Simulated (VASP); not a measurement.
# PbS (Fm-3m) in VASP: relaxation of cell and atoms with LDA

Aim: the relaxation of cell and atoms of PbS with LDA.

Program: VASP 6.6.1. These are calculated values, not measurements. Logs are shortened: lines on timing, memory, paths and dates and some standing lists are left out, and cuts for length are marked.

## (1) The cell of the first run

It takes space group Fm-3m (No. 225, cubic). Conventional cell: a = 5.936 Å, b = 5.936 Å, c = 5.936 Å, α = 90.00°, β = 90.00°, γ = 90.00°. Pb (site symmetry m-3m) has 6 S at 2.97 Å within 3.9 Å. Within 3.9 Å of S (site symmetry m-3m) lie 6 Pb at 2.97 Å.

## (2) Relaxation of cell and atoms, LDA

The input, INCAR:

```
SYSTEM = PbS
PREC = Accurate ; ENCUT = 500
EDIFF = 1E-7 ; ISMEAR = 0
SIGMA = 0.01 ; LREAL = .False.
LASPH = .True. ; NELM = 120
ALGO = Normal ; ISIF = 3
LWAVE = .False. ; LCHARG = .False.
GGA = CA ; IBRION = 2
NSW = 100 ; EDIFFG = -0.002
GGA_COMPAT = .False. ; NELMIN = 4
```

The input, KPOINTS:

```
Automatic mesh
0
Gamma
  10 10 10
  0 0 0
```

The input, POSCAR:

```
PbS
1.0
    0.0000000000      2.9680000000      2.9680000000
    2.9680000000      0.0000000000      2.9680000000
    2.9680000000      2.9680000000      0.0000000000
Pb S
1 1
Direct
    0.0000000000      0.0000000000      0.0000000000
    0.5000000000      0.5000000000      0.5000000000
```

Potentials or basis: VASP PAW LDA potentials, release 64 (Pb_d, S).

Command:

```
cat potpaw_LDA.64/Pb_d/POTCAR potpaw_LDA.64/S/POTCAR > POTCAR
mpirun -np 1 vasp_std > vasp.out
```

OUTCAR:

```text
SYSTEM = PbS
   PREC = Accurate
   ENCUT = 500
   EDIFF = 1E-7
   ISMEAR = 0
   LREAL = .False.
   LASPH = .True.
   NELM = 120
   ISIF = 3
   GGA = CA
   IBRION = 2
   NSW = 100
   EDIFFG = -0.002
   NELMIN = 4

 ion  position               nearest neighbor table
   1  0.000  0.000  0.000-   2 2.97   2 2.97   2 2.97   2 2.97   2 2.97   2 2.97
   2  0.500  0.500  0.500-   1 2.97   1 2.97   1 2.97   1 2.97   1 2.97   1 2.97

  LATTYP: Found a face centered cubic cell.
 ALAT       =     5.9360000000

  Lattice vectors:

 A1 = (   0.0000000000,   2.9680000000,   2.9680000000)
 A2 = (   2.9680000000,   0.0000000000,   2.9680000000)
 A3 = (   2.9680000000,   2.9680000000,   0.0000000000)

Analysis of symmetry for initial positions (statically):
=====================================================================
 Subroutine PRICEL returns:
 Original cell was already a primitive cell.

 Routine SETGRP: Setting up the symmetry group for a
 face centered cubic supercell.

 Subroutine GETGRP returns: Found 48 space group operations
 (whereof 48 operations were pure point group operations)
 out of a pool of 48 trial point group operations.

The static configuration has the point symmetry O_h .

Analysis of symmetry for dynamics (positions and initial velocities):
=====================================================================
 Subroutine PRICEL returns:
 Original cell was already a primitive cell.

 Routine SETGRP: Setting up the symmetry group for a
 face centered cubic supercell.

 Subroutine GETGRP returns: Found 48 space group operations
 (whereof 48 operations were pure point group operations)
 out of a pool of 48 trial point group operations.

The dynamic configuration has the point symmetry O_h .

 Subroutine INISYM returns: Found 48 space group operations
 (whereof 48 operations are pure point group operations),
 and found     1 'primitive' translations

----------------------------------------------------------------------------------------

                                     Primitive cell

  volume of cell :      52.2904

  direct lattice vectors                    reciprocal lattice vectors
     0.000000000  2.968000000  2.968000000    -0.168463612  0.168463612  0.168463612
     2.968000000  0.000000000  2.968000000     0.168463612 -0.168463612  0.168463612
     2.968000000  2.968000000  0.000000000     0.168463612  0.168463612 -0.168463612

  length of vectors
     4.197385853  4.197385853  4.197385853     0.291787535  0.291787535  0.291787535

  position of ions in fractional coordinates (direct lattice)
     0.000000000  0.000000000  0.000000000
     0.500000000  0.500000000  0.500000000

  ion indices of the primitive-cell ions
   primitive index   ion index
                 1           1
                 2           2

----------------------------------------------------------------------------------------

 KPOINTS: Automatic mesh

Automatic generation of k-mesh.
 Grid dimensions read from file:
 generate k-points for:   10   10   10

 Generating k-lattice:

  Cartesian coordinates                     Fractional coordinates (reciprocal lattice)
    -0.016846361  0.016846361  0.016846361     0.100000000  0.000000000  0.000000000
     0.016846361 -0.016846361  0.016846361     0.000000000  0.100000000  0.000000000
     0.016846361  0.016846361 -0.016846361     0.000000000  0.000000000  0.100000000

  Length of vectors
     0.029178753  0.029178753  0.029178753

  Shift w.r.t. Gamma in fractional coordinates (k-lattice)
     0.000000000  0.000000000  0.000000000

 Subroutine IBZKPT returns following result:
 ===========================================

 Found     47 irreducible k-points:

 Following reciprocal coordinates:
            Coordinates               Weight
  0.000000  0.000000  0.000000      1.000000
  0.100000  0.000000  0.000000      8.000000
  0.200000  0.000000  0.000000      8.000000
  0.300000  0.000000  0.000000      8.000000
  0.400000  0.000000  0.000000      8.000000
  0.500000  0.000000  0.000000      4.000000
[... 16 lines left out ...]
  0.300000  0.300000  0.000000      6.000000
  0.400000  0.300000  0.000000     24.000000
 [... further k-points ...]
   k-points           NKPTS =     47   k-points in BZ     NKDIM =     47   number of bands    NBANDS=     14
   number of dos      NEDOS =    301   number of ions     NIONS =      2
   total plane-waves  NPLWV =  32768
   dimension x,y,z NGX =    32 NGY =   32 NGZ =   32
   dimension x,y,z NGXF=    64 NGYF=   64 NGZF=   64
   ions per type =               1   1
   NGX,Y,Z   is equivalent  to a cutoff of  12.67, 12.67, 12.67 a.u.
   NGXF,Y,Z  is equivalent  to a cutoff of  25.35, 25.35, 25.35 a.u.
 SYSTEM =  PbS
   PREC   = accura    normal or accurate (medium, high low for compatibility)
   ISTART =      0    job   : 0-new  1-cont  2-samecut
   ICHARG =      2    charge: 1-file 2-atom 10-const
   ISPIN  =      1    spin polarized calculation?
   LNONCOLLINEAR =      F non collinear calculations
   LSORBIT =      F    spin-orbit coupling
   LASPH  =      T    aspherical Exc in radial PAW
   ENCUT  =  500.0 eV  36.75 Ry    6.06 a.u.   7.65  7.65  7.65*2*pi/ulx,y,z
   NELM   =    120;   NELMIN=  4; NELMDL= -5     # of ELM steps
   EDIFF  = 0.1E-06   stopping-criterion for ELM
   LREAL  =      F    real-space projection
   EDIFFG = -.2E-02   stopping-criterion for IOM
   NSW    =    100    number of steps for IOM
   IBRION =      2    ionic relax: 0-MD 1-quasi-New 2-CG
   NFREE  =      1    steps in history (QN), initial steepest desc. (CG)
   ISIF   =      3    stress and relaxation
   ISYM   =      2    0-nonsym 1-usesym 2-fastsym
   POTIM  = 0.5000    time-step for ionic-motion
   TEBEG  =    0.0;   TEEND  =   0.0 temperature during run
   PSTRESS=    0.0 pullay stress
   NELECT =      20.0000    total number of electrons
   NUPDOWN=      -1.0000    fix difference up-down
   EMIN   =  10.00;   EMAX   =-10.00  energy-range for DOS
   EFERMI =   0.00;   METHOD = LEGACY
   ISMEAR =     0;   SIGMA  =   0.01  broadening in eV -4-tet -1-fermi 0-gaus
   EFERMI_NEDOS =   21; number of points for ismear=-14 and -15
   IALGO  =     38    algorithm
   IMIX   =      4    mixing-type and parameters
     AMIX     =   0.40;   BMIX     =  1.00
     AMIX_MAG =   1.60;   BMIX_MAG =  1.00
  volume/ion in A,a.u.               =      26.15       176.44
  Fermi-wavevector in a.u.,A,eV,Ry     =   1.188350  2.245655 19.213808  1.412175
  Thomas-Fermi vector in A             =   2.324481
   LORBIT       =      0    0 simple, 1 ext, 2 COOP (PROOUT), +10 PAW based schemes
   GGA     = CA    functional components
   LHFCALC =     F    Hartree Fock is set to
   AEXX    =    0.0000 exact exchange contribution
   IVDW    =     0    specifies the selected vdW correction
   LEPSILON=     F    determine dielectric tensor
   LRPA    =     F    only Hartree local field effects (RPA)
 conjugate gradient relaxation of ions
 non-spin polarized calculation
 Gauss-broadening in eV      SIGMA  =   0.01
  energy-cutoff  :      500.00
  volume of cell :       52.29
 maximum number of plane-waves:      1363
   NGX = 15   NGY = 15   NGZ = 15

--------------------------------------- Ionic step        1  -------------------------------------------

 number of electron      19.9999999 magnetization

 Free energy of the ion-electron system (eV)
  ---------------------------------------------------
  ext. energy  EPLUGINS =         0.00000000
  ---------------------------------------------------
  free energy    TOTEN  =        -9.97962704 eV

  energy without entropy =       -9.97962704  energy(sigma->0) =       -9.97962704

------------------------ aborting loop because EDIFF is reached ----------------------------------------

  FORCE on cell =-STRESS in cart. coord.  units (eV):
  Direction    XX          YY          ZZ          XY          YZ          ZX
  --------------------------------------------------------------------------------------
  -------------------------------------------------------------------------------------
  Total       -0.8671827     -0.8671827     -0.8671827     -0.0000000      0.0000000      0.0000000
  in kB      -26.5704848    -26.5704848    -26.5704848     -0.0000000      0.0000000      0.0000000
  external PRESSURE =     -26.5704848 kB  Pullay stress =       0.0000000 kB
[... 89 lines left out ...]
  FREE ENERGIE OF THE ION-ELECTRON SYSTEM (eV)
  ---------------------------------------------------
  free  energy   TOTEN  =        -9.9992961269 eV

  energy  without entropy=       -9.9992955226  energy(sigma->0) =       -9.99929582

[... ionic steps 4 to 15 ...]

--------------------------------------- Ionic step       16  -------------------------------------------

 number of electron      19.9999997 magnetization

------------------------ aborting loop because EDIFF is reached ----------------------------------------
[... 67 lines left out ...]
--------------------------------------- Ionic step       18  -------------------------------------------

 number of electron      19.9999997 magnetization

 Free energy of the ion-electron system (eV)
  ---------------------------------------------------
  ext. energy  EPLUGINS =         0.00000000
  ---------------------------------------------------
  free energy    TOTEN  =        -9.99929737 eV

  energy without entropy =       -9.99929687  energy(sigma->0) =       -9.99929712

 E-fermi :   6.2515     XC(G=0): -10.2248

 val. band max:        6.2302749012   @ k =   0.5000   0.0000   0.0000
 cond. band min:       6.2726842496   @ k =   0.5000   0.0000   0.0000
 fundamental gap:      0.0424093484
 Fermi energy:         6.2514795837

 k-point     1 :       0.0000    0.0000    0.0000
  band No.  band energies     occupation
      1     -10.6812      2.00000
      2     -10.6812      2.00000
      3     -10.6812      2.00000
      4     -10.6735      2.00000
      5     -10.6735      2.00000
      6      -7.7924      2.00000
      7       0.1744      2.00000
      8       3.7984      2.00000
      9       3.7984      2.00000
     10       3.7984      2.00000
     11      11.3710      0.00000
     12      11.3710      0.00000
     13      11.3710      0.00000
     14      12.7120      0.00000
[... 377 lines left out ...]
      1     -10.8067      2.00000
      2     -10.7022      2.00000
      3     -10.6553      2.00000
      4     -10.6258      2.00000
      5     -10.6211      2.00000
      6      -6.3795      2.00000
      7      -1.6060      2.00000
      8       2.2729      2.00000
      9       2.7778      2.00000
     10       3.0025      2.00000
     11       9.8257      0.00000
     12      10.2052      0.00000
     13      11.0875      0.00000
     14      11.5426      0.00000

 [... further k-points ...]

------------------------ aborting loop because EDIFF is reached ----------------------------------------

  FORCE on cell =-STRESS in cart. coord.  units (eV):
  Direction    XX          YY          ZZ          XY          YZ          ZX
  --------------------------------------------------------------------------------------
  -------------------------------------------------------------------------------------
  Total        0.0003595      0.0003595      0.0003595      0.0000000      0.0000000      0.0000000
  in kB        0.0115227      0.0115227      0.0115227      0.0000000      0.0000000      0.0000000
  external PRESSURE =       0.0115227 kB  Pullay stress =       0.0000000 kB
[... 17 lines left out ...]
  FREE ENERGIE OF THE ION-ELECTRON SYSTEM (eV)
  ---------------------------------------------------
  free  energy   TOTEN  =        -9.9992973714 eV

  energy  without entropy=       -9.9992968682  energy(sigma->0) =       -9.99929712

 reached required accuracy - stopping structural energy minimisation
```

Wall time 4.5 min (1 thread of Intel Xeon (Emerald Rapids), shared host); peak memory 0.18 GiB.

What came out:

| Property | Result |
| --- | --- |
| Free energy | -9.9993 eV |
| Relaxed volume | 25.00 Å³/atom |
| Relaxed cell | a = 4.135 Å, b = 4.135 Å, c = 4.135 Å, α = 60.00°, β = 60.00°, γ = 60.00° |
| Space group after relaxing (to 0.1 Å) | Fm-3m (No. 225) |
| Energy gained by relaxing | 9.8 meV/atom |
| Ionic steps | 18 |
| Pressure after relaxing | 0.0 GPa |
| Band gap on the k mesh | 0.04 eV |

The path:
| step | energy change (eV) | largest force (eV/Å) | pressure (GPa) | volume (Å³) |
| --- | --- | --- | --- | --- |
| 1 | 0.0000 | 0.0000 | -2.66 | 52.29 |
| 2 | -0.0163 | 0.0000 | 1.15 | 49.08 |
| 3 | -0.0197 | 0.0000 | 0.02 | 49.98 |
| 4 | -0.0197 | 0.0000 | -0.03 | 50.03 |
| 5 | -0.0197 | 0.0000 | -0.03 | 50.03 |
| 6 | -0.0197 | 0.0000 | -0.03 | 50.03 |
| 7 | -0.0197 | 0.0000 | -0.03 | 50.03 |
| 8 | -0.0197 | 0.0000 | -0.03 | 50.03 |
| 9 | -0.0197 | 0.0000 | -0.03 | 50.03 |
| 10 | -0.0197 | 0.0000 | -0.03 | 50.03 |
| 11 | -0.0197 | 0.0000 | -0.03 | 50.03 |
| 12 | -0.0197 | 0.0000 | -0.03 | 50.03 |
| 13 | -0.0197 | 0.0000 | -0.03 | 50.03 |
| 14 | -0.0197 | 0.0000 | -0.03 | 50.02 |
| 15 | -0.0197 | 0.0000 | -0.03 | 50.02 |
| 16 | -0.0197 | 0.0000 | -0.02 | 50.02 |
| 17 | -0.0197 | 0.0000 | -0.02 | 50.01 |
| 18 | -0.0197 | 0.0000 | 0.00 | 49.99 |

Final structure:
```
CELL_PARAMETERS angstrom
0.00000 2.92389 2.92389
2.92389 0.00000 2.92389
2.92389 2.92389 0.00000
ATOMIC_POSITIONS crystal
Pb 0.00000 0.00000 0.00000
S 0.50000 0.50000 0.50000
```

Caveat: spin-orbit coupling is left out, which moves the levels of the heavy elements. A k mesh can miss the band edges.
